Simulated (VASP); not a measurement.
Co:

```xyz
3
Lattice="3.9701 0.0000 0.0000 -1.9851 3.4382 0.0000 0.0000 0.0000 2.4337" Properties=species:S:1:pos:R:3 pbc="T T T"
Co    0.0000    0.0000    0.0000
Co    0.0000    2.2922    1.2168
Co    1.9851    1.1461    1.2168
```

| Property | Result |
| --- | --- |
| Program | VASP 6.6.1 |
| Task | relaxation of cell and atoms |
| Functional | revPBE |
| Potentials or basis | VASP PAW PBE potentials, release 64 (Co) |
| Cutoff | 600 eV |
| k mesh | 9 × 9 × 13 |
| Occupations | fermi-dirac, width 0.1 eV |
| Spin | no spin polarisation |

At the start: pressure -6.5 GPa; volume 11.07 Å³/atom.

**Question.** How do energy, volume and symmetry change on relaxing?

**Answer.** Over 5 steps the energy falls by 7.3 meV/atom and the volume is 10.73 Å³/atom (-3.1 %); space group P6/mmm (No. 191, to 0.05 Å).

Step by step:
```csv
step,energy change (eV),largest force (eV/Å),pressure (GPa),volume (Å³)
1,0.0000,0.0000,-6.53,33.22
2,0.0048,0.0000,8.22,31.10
3,-0.0220,0.0000,-0.01,32.18
4,-0.0220,0.0000,0.12,32.16
5,-0.0220,0.0000,-0.11,32.20
```

Final structure:
```xyz
3
Lattice="3.9290 0.0000 0.0000 -1.9645 3.4026 0.0000 0.0000 0.0000 2.4082" Properties=species:S:1:pos:R:3 pbc="T T T"
Co    1.9645    3.4026    2.4082
Co    0.0000    2.2684    1.2041
Co    1.9645    1.1342    1.2041
```

Caveat: the PAW data sets were made with another functional, which shifts forces and pressure a little; the run has no spin polarisation.

Time and hardware: the revPBE cell relaxation behind this (3 atoms in its input) took 10 min (wall time) on one MPI rank of AMD EPYC 7R13. The command was `mpirun -np 1 vasp_std > vasp.out`. The host was shared with other jobs.
